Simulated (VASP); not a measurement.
# Ru2C (Fd-3m) in VASP: a series of runs

The runs below take Ru2C through single point, relaxation of cell and atoms, with PBE.

Everything below comes from runs of VASP 6.6.1. Logs are shortened: lines on timing, memory, paths and dates and some standing lists are left out, and cuts for length are marked.

**1. The cell of the first run**

Symmetry: Fd-3m, No. 227, cubic system. The conventional cell has a = 6.993 Å, b = 6.993 Å, c = 6.993 Å, α = 90.00°, β = 90.00°, γ = 90.00°. Within 3.3 Å of Ru (site symmetry -3m) lie 6 Ru at 2.47 Å and 6 C at 2.90 Å. Within 3.8 Å of C (site symmetry -43m) lie 12 Ru at 2.90 Å and 4 C at 3.03 Å.

The cell was generated, and may not be a known phase.

**2. Single point, PBE**

Contents of INCAR:

```
PREC = Accurate
ENCUT = 600
EDIFF = 1E-6
ISMEAR = 0
SIGMA = 0.1
LREAL = False
LASPH = True
NELM = 120
ALGO = Normal
ISIF = 2
LWAVE = False
LCHARG = True
GGA = PE
LELF = True
LVHAR = True
NBANDS = 41
GGA_COMPAT = False
```

Contents of KPOINTS:

```
Automatic mesh
0
Gamma
  4 4 4
```

Contents of POSCAR:

```
Ru2C
1.0
    0.0000000000      3.4965430110      3.4965430110
    3.4965430110      0.0000000000      3.4965430110
    3.4965430110      3.4965430110      0.0000000000
Ru C
4 2
Direct
    0.6250000000      0.6250000000      0.6250000000
    0.1250000000      0.6250000000      0.6250000000
    0.6250000000      0.6250000000      0.1250000000
    0.6250000000      0.1250000000      0.6250000000
    0.0000000000      0.0000000000      0.0000000000
    0.2500000000      0.2500000000      0.2500000000
```

Potentials or basis: VASP PAW PBE potentials, release 64 (Ru_pv, C).

The run is started by

```console
> cat potpaw_PBE.64/Ru_pv/POTCAR potpaw_PBE.64/C/POTCAR > POTCAR
> mpirun -np 1 vasp_std > vasp.out
```

OUTCAR:

```text
PREC = Accurate
   ENCUT = 600
   EDIFF = 1E-6
   ISMEAR = 0
   LREAL = False
   LASPH = True
   NELM = 120
   ISIF = 2
   GGA = PE

 ion  position               nearest neighbor table
   1  0.625  0.625  0.625-   2 2.47   3 2.47   4 2.47   3 2.47   4 2.47   2 2.47
   2  0.125  0.625  0.625-   1 2.47   3 2.47   4 2.47   1 2.47   3 2.47   4 2.47
   3  0.625  0.625  0.125-   1 2.47   1 2.47   2 2.47   4 2.47   4 2.47   2 2.47
   4  0.625  0.125  0.625-   1 2.47   3 2.47   1 2.47   2 2.47   3 2.47   2 2.47
   5  0.000  0.000  0.000-
   6  0.250  0.250  0.250-

  LATTYP: Found a face centered cubic cell.
 ALAT       =     6.9930860220

  Lattice vectors:

 A1 = (   0.0000000000,   3.4965430110,   3.4965430110)
 A2 = (   3.4965430110,   0.0000000000,   3.4965430110)
 A3 = (   3.4965430110,   3.4965430110,   0.0000000000)

Analysis of symmetry for initial positions (statically):
=====================================================================
 Subroutine PRICEL returns:
 Original cell was already a primitive cell.

 Routine SETGRP: Setting up the symmetry group for a
 face centered cubic supercell.

 Subroutine GETGRP returns: Found 48 space group operations
 (whereof 24 operations were pure point group operations)
 out of a pool of 48 trial point group operations.

The static configuration has the point symmetry T_d .
 The point group associated with its full space group is O_h .

Analysis of symmetry for dynamics (positions and initial velocities):
=====================================================================
 Subroutine PRICEL returns:
 Original cell was already a primitive cell.

 Routine SETGRP: Setting up the symmetry group for a
 face centered cubic supercell.

 Subroutine GETGRP returns: Found 48 space group operations
 (whereof 24 operations were pure point group operations)
 out of a pool of 48 trial point group operations.

The dynamic configuration has the point symmetry T_d .
 The point group associated with its full space group is O_h .

 Subroutine INISYM returns: Found 48 space group operations
 (whereof 24 operations are pure point group operations),
 and found     1 'primitive' translations

----------------------------------------------------------------------------------------

                                     Primitive cell

  volume of cell :      85.4962

  direct lattice vectors                    reciprocal lattice vectors
     0.000000000  3.496543011  3.496543011    -0.142998384  0.142998384  0.142998384
     3.496543011  0.000000000  3.496543011     0.142998384 -0.142998384  0.142998384
     3.496543011  3.496543011  0.000000000     0.142998384  0.142998384 -0.142998384

  length of vectors
     4.944858548  4.944858548  4.944858548     0.247680466  0.247680466  0.247680466

  position of ions in fractional coordinates (direct lattice)
     0.625000000  0.625000000  0.625000000
     0.125000000  0.625000000  0.625000000
     0.625000000  0.625000000  0.125000000
     0.625000000  0.125000000  0.625000000
     0.000000000  0.000000000  0.000000000
     0.250000000  0.250000000  0.250000000

  ion indices of the primitive-cell ions
   primitive index   ion index
                 1           1
                 2           2
                 3           3
                 4           4
                 5           5
                 6           6

----------------------------------------------------------------------------------------

 KPOINTS: Automatic mesh

Automatic generation of k-mesh.
 Grid dimensions read from file:
 generate k-points for:    4    4    4

 Generating k-lattice:

  Cartesian coordinates                     Fractional coordinates (reciprocal lattice)
    -0.035749596  0.035749596  0.035749596     0.250000000  0.000000000  0.000000000
     0.035749596 -0.035749596  0.035749596     0.000000000  0.250000000  0.000000000
     0.035749596  0.035749596 -0.035749596     0.000000000  0.000000000  0.250000000

  Length of vectors
     0.061920117  0.061920117  0.061920117

  Shift w.r.t. Gamma in fractional coordinates (k-lattice)
     0.000000000  0.000000000  0.000000000

 Subroutine IBZKPT returns following result:
 ===========================================

 Found      8 irreducible k-points:

 Following reciprocal coordinates:
            Coordinates               Weight
  0.000000  0.000000  0.000000      1.000000
  0.250000  0.000000  0.000000      8.000000
  0.500000  0.000000  0.000000      4.000000
  0.250000  0.250000  0.000000      6.000000
  0.500000  0.250000  0.000000     24.000000
 -0.250000  0.250000  0.000000     12.000000
  0.500000  0.500000  0.000000      3.000000
 -0.250000  0.500000  0.250000      6.000000
   k-points           NKPTS =      8   k-points in BZ     NKDIM =      8   number of bands    NBANDS=     41
   number of dos      NEDOS =    301   number of ions     NIONS =      6
   total plane-waves  NPLWV =  64000
   dimension x,y,z NGX =    40 NGY =   40 NGZ =   40
   dimension x,y,z NGXF=    80 NGYF=   80 NGZF=   80
   ions per type =               4   2
   NGX,Y,Z   is equivalent  to a cutoff of  13.45, 13.45, 13.45 a.u.
   NGXF,Y,Z  is equivalent  to a cutoff of  26.90, 26.90, 26.90 a.u.
 SYSTEM =  unknown system
   PREC   = accura    normal or accurate (medium, high low for compatibility)
   ISTART =      0    job   : 0-new  1-cont  2-samecut
   ICHARG =      2    charge: 1-file 2-atom 10-const
   ISPIN  =      1    spin polarized calculation?
   LNONCOLLINEAR =      F non collinear calculations
   LSORBIT =      F    spin-orbit coupling
   LASPH  =      T    aspherical Exc in radial PAW
   ENCUT  =  600.0 eV  44.10 Ry    6.64 a.u.   9.88  9.88  9.88*2*pi/ulx,y,z
   NELM   =    120;   NELMIN=  2; NELMDL= -5     # of ELM steps
   EDIFF  = 0.1E-05   stopping-criterion for ELM
   LREAL  =      F    real-space projection
   EDIFFG = 0.1E-04   stopping-criterion for IOM
   NSW    =      0    number of steps for IOM
   IBRION =     -1    ionic relax: 0-MD 1-quasi-New 2-CG
   NFREE  =      0    steps in history (QN), initial steepest desc. (CG)
   ISIF   =      2    stress and relaxation
   ISYM   =      2    0-nonsym 1-usesym 2-fastsym
   POTIM  = 0.5000    time-step for ionic-motion
   TEBEG  =    0.0;   TEEND  =   0.0 temperature during run
   PSTRESS=    0.0 pullay stress
   NELECT =      64.0000    total number of electrons
   NUPDOWN=      -1.0000    fix difference up-down
   EMIN   =  10.00;   EMAX   =-10.00  energy-range for DOS
   EFERMI =   0.00;   METHOD = LEGACY
   ISMEAR =     0;   SIGMA  =   0.10  broadening in eV -4-tet -1-fermi 0-gaus
   EFERMI_NEDOS =   21; number of points for ismear=-14 and -15
   IALGO  =     38    algorithm
   IMIX   =      4    mixing-type and parameters
     AMIX     =   0.40;   BMIX     =  1.00
     AMIX_MAG =   1.60;   BMIX_MAG =  1.00
  volume/ion in A,a.u.               =      14.25        96.16
  Fermi-wavevector in a.u.,A,eV,Ry     =   1.486458  2.808998 30.062850  2.209557
  Thomas-Fermi vector in A             =   2.599742
   LORBIT       =      0    0 simple, 1 ext, 2 COOP (PROOUT), +10 PAW based schemes
   GGA     = PE    functional components
   LHFCALC =     F    Hartree Fock is set to
   AEXX    =    0.0000 exact exchange contribution
   IVDW    =     0    specifies the selected vdW correction
   LEPSILON=     F    determine dielectric tensor
   LRPA    =     F    only Hartree local field effects (RPA)
 non-spin polarized calculation
 Gauss-broadening in eV      SIGMA  =   0.10
  energy-cutoff  :      600.00
  volume of cell :       85.50
 maximum number of plane-waves:      2884
   NGX = 19   NGY = 19   NGZ = 19

 number of electron      63.9999990 magnetization

 Free energy of the ion-electron system (eV)
  ---------------------------------------------------
  ext. energy  EPLUGINS =         0.00000000
  ---------------------------------------------------
  free energy    TOTEN  =       -39.96201026 eV

  energy without entropy =      -39.90266516  energy(sigma->0) =      -39.93233771

 E-fermi :   8.5859     XC(G=0): -12.3882

 val. band max:        8.5490904403   @ k =   0.5000   0.2500   0.0000
 cond. band min:       8.5969836885   @ k =   0.5000   0.0000   0.0000
 fundamental gap:      0.0478932482
 Fermi energy:         8.5858747526

 k-point     1 :       0.0000    0.0000    0.0000
  band No.  band energies     occupation
      1     -36.0459      2.00000
      2     -34.9565      2.00000
      3     -34.9565      2.00000
      4     -34.9565      2.00000
      5     -34.5683      2.00000
      6     -34.5683      2.00000
[... 33 lines left out ...]
     40      11.7246      0.00000
     41      11.7246      0.00000

 k-point     2 :       0.2500    0.0000    0.0000
  band No.  band energies     occupation
      1     -35.8900      2.00000
      2     -34.9288      2.00000
      3     -34.8904      2.00000
      4     -34.8904      2.00000
      5     -34.5232      2.00000
      6     -34.5232      2.00000
[... 33 lines left out ...]
     40      10.4268      0.00000
     41      11.7242      0.00000

 k-point     3 :       0.5000    0.0000    0.0000
  band No.  band energies     occupation
      1     -35.7004      2.00000
      2     -34.8396      2.00000
      3     -34.8265      2.00000
      4     -34.8265      2.00000
      5     -34.4901      2.00000
      6     -34.3353      2.00000
[... 33 lines left out ...]
     40      10.6219      0.00000
     41      11.7238      0.00000

 k-point     4 :       0.2500    0.2500    0.0000
  band No.  band energies     occupation
      1     -35.8228      2.00000
      2     -35.0130      2.00000
      3     -34.8193      2.00000
      4     -34.8193      2.00000
      5     -34.5609      2.00000
      6     -34.4772      2.00000
[... 33 lines left out ...]
     40      10.7609      0.00000
     41      11.4716      0.00000

 k-point     5 :       0.5000    0.2500    0.0000
  band No.  band energies     occupation
      1     -35.5733      2.00000
      2     -35.0753      2.00000
      3     -34.7198      2.00000
      4     -34.7048      2.00000
      5     -34.4914      2.00000
      6     -34.4305      2.00000
[... 33 lines left out ...]
     40      10.6703      0.00000
     41      11.3776      0.00000

 k-point     6 :      -0.2500    0.2500    0.0000
  band No.  band energies     occupation
      1     -35.6775      2.00000
      2     -34.9924      2.00000
      3     -34.7953      2.00000
      4     -34.7670      2.00000
      5     -34.5138      2.00000
      6     -34.4434      2.00000
[... 33 lines left out ...]
     40      10.7683      0.00000
     41      11.7310      0.00000

 k-point     7 :       0.5000    0.5000    0.0000
  band No.  band energies     occupation
      1     -35.3243      2.00000
      2     -35.3243      2.00000
      3     -34.5421      2.00000
      4     -34.5421      2.00000
      5     -34.4799      2.00000
      6     -34.4799      2.00000
[... 33 lines left out ...]
     40      10.4856      0.00000
     41      11.3871      0.00000

 k-point     8 :      -0.2500    0.5000    0.2500
  band No.  band energies     occupation
      1     -35.3103      2.00000
      2     -35.3103      2.00000
      3     -34.6599      2.00000
      4     -34.6599      2.00000
      5     -34.4533      2.00000
      6     -34.4533      2.00000
[... 33 lines left out ...]
     40      10.1356      0.00000
     41      11.4810      0.00000

------------------------ aborting loop because EDIFF is reached ----------------------------------------

  FORCE on cell =-STRESS in cart. coord.  units (eV):
  Direction    XX          YY          ZZ          XY          YZ          ZX
  --------------------------------------------------------------------------------------
  -------------------------------------------------------------------------------------
  Total       -0.1319896     -0.1319896     -0.1319896      0.0000000      0.0000000      0.0000000
  in kB       -2.4734535     -2.4734535     -2.4734535      0.0000000      0.0000000      0.0000000
  external PRESSURE =      -2.4734535 kB  Pullay stress =       0.0000000 kB

 VOLUME and BASIS-vectors are now :
 -----------------------------------------------------------------------------
  energy-cutoff  :      600.00
  volume of cell :       85.50
      direct lattice vectors                 reciprocal lattice vectors
     0.000000000  3.496543011  3.496543011    -0.142998384  0.142998384  0.142998384
     3.496543011  0.000000000  3.496543011     0.142998384 -0.142998384  0.142998384
     3.496543011  3.496543011  0.000000000     0.142998384  0.142998384 -0.142998384

 POSITION                                       TOTAL-FORCE (eV/Angst)
 -----------------------------------------------------------------------------------
      4.37068      4.37068      4.37068         0.000000      0.000000      0.000000
      4.37068      2.62241      2.62241         0.000000      0.000000     -0.000000
      2.62241      2.62241      4.37068         0.000000      0.000000     -0.000000
      2.62241      4.37068      2.62241        -0.000000      0.000000      0.000000
      0.00000      0.00000      0.00000         0.000000      0.000000      0.000000
      1.74827      1.74827      1.74827        -0.000000     -0.000000     -0.000000
 -----------------------------------------------------------------------------------
    total drift:                                0.000000      0.000000      0.000000

  FREE ENERGIE OF THE ION-ELECTRON SYSTEM (eV)
  ---------------------------------------------------
  free  energy   TOTEN  =       -39.9620102588 eV

  energy  without entropy=      -39.9026651636  energy(sigma->0) =      -39.93233771
```

It took 55 s on 1 thread of Intel Xeon 8481C, shared host; peak memory 0.24 GiB.

What came out:

```
Free energy            : -39.9620 eV
Pressure               : -0.2 GPa
Band gap on the k mesh : zero (bands 32 and 33 overlap by 0.30 eV)
```

Levels at points of the mesh, in eV from the Fermi level:
```tsv
k point	band 29	band 30	band 31	band 32	band 33	band 34
(0.00, 0.00, 0.00)	0.11	0.11	0.17	0.17	0.17	0.36
(0.50, 0.00, 0.00)	-1.43	-0.25	-0.25	0.01	0.11	0.28
(0.50, 0.50, 0.00)	-1.70	-1.70	-1.32	-1.32	-0.06	-0.06
```

Caveat: the k points lie up to 0.39 Å⁻¹ apart.

[end of part 1 of 2]

The gap in the log of VASP goes by the Fermi energy; the results here count the filled bands.